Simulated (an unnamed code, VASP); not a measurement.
# PdC: VASP beside the unnamed code

File INCAR:

```
PREC = Accurate
ENCUT = 700
EDIFF = 1E-7
ISMEAR = 0
SIGMA = 0.1
LREAL = False
LASPH = True
NELM = 120
ALGO = Normal
ISIF = 3
LWAVE = False
LCHARG = False
GGA = PE
IBRION = 2
NSW = 90
EDIFFG = -0.04
GGA_COMPAT = False
NELMIN = 4
```

The input KPOINTS:

```
regular mesh
0
Gamma
  6 6 6
```

Contents of POSCAR:

```
PdC
1.0
    1.5989123890     -4.2187519453      0.0000000000
    1.5989123890      4.2187519453      0.0000000000
    0.0000000000      0.0000000000      3.1762178538
Pd C
2 2
Direct
    0.8540000000      0.1460000000      0.7500000000
    0.1460000000      0.8540000000      0.2500000000
    0.5500000000      0.4500000000      0.7500000000
    0.4500000000      0.5500000000      0.2500000000
```

Input for the unnamed code:

```yaml
crystal:
  lattice:
    - [1.598912389, -4.2187519453, 0.0]
    - [1.598912389, 4.2187519453, 0.0]
    - [0.0, 0.0, 3.1762178538]
  atoms:
    - { symbol: Pd, position: [0.854, 0.146, 0.75] }
    - { symbol: Pd, position: [0.146, 0.854, 0.25] }
    - { symbol: C, position: [0.55, 0.45, 0.75] }
    - { symbol: C, position: [0.45, 0.55, 0.25] }
basis:
  ecutwfc: 420
kpoints:
  mp_grid: { grid: [6, 6, 6] }
hamiltonian:
  xc: pbe
scf:
  occupations: { method: gaussian, width: 0.1 }
  lower_state_search: "off"
output:
  forces: true
  stress: true
  eigenvalues: true
relax:
  adjacent_minimum: "off"
  f_tol: 0.04
  max_steps: 70
  cell: { stress_tol: 0.4 }
```

Alike in both runs: task relaxation of cell and atoms; functional PBE; k mesh 6 × 6 × 6; occupations gaussian, width 0.1 eV; no spin polarisation.

|  | VASP | unnamed code |
| --- | --- | --- |
| version | VASP 6.6.1 | unnamed code |
| potentials or method | VASP PAW PBE potentials, release 64 (Pd_sv_GW, C) | scalar-relativistic, plane waves, PAW |
| plane-wave cutoff (eV) | 700 | 420 |
| valence electrons in the cell | 44 | 44 |

The unnamed code gave:

| Property | Result |
| --- | --- |
| gap on the k mesh at the Fermi level, each at its own relaxed structure (eV) | none |
| relaxed volume (Å³/atom) | 11.53 |
| relaxed length of the cell vector where the two differ most in proportion (Å) | 4.425 |

Which values does VASP return?

gap on the k mesh at the Fermi level, each at its own relaxed structure (eV): none; relaxed volume (Å³/atom): 11.28; relaxed length of the cell vector where the two differ most in proportion (Å): 4.405.

A gap of «none» marks a metal or a gap that the smearing closes.

Run times:

|  | VASP | unnamed code |
| --- | --- | --- |
| wall time | not given | 48 s |
| run on | 1 core | 1 thread |
| processor | Intel Xeon 6975P-C (Granite Rapids) | Intel Xeon 6975P-C (Granite Rapids) |
| launch command | `mpirun -np 1 vasp_std > vasp.out` | `dft run input.yaml --threads 1 --pin off --max-ram 2560MiB --backend cpu --events-out ev --progress --plain --runs-dir out` |

Each time is that of a single run on a shared host, so it is rough. The unnamed code's time covers its whole relaxation, of 28 steps. The unnamed code was a development build.
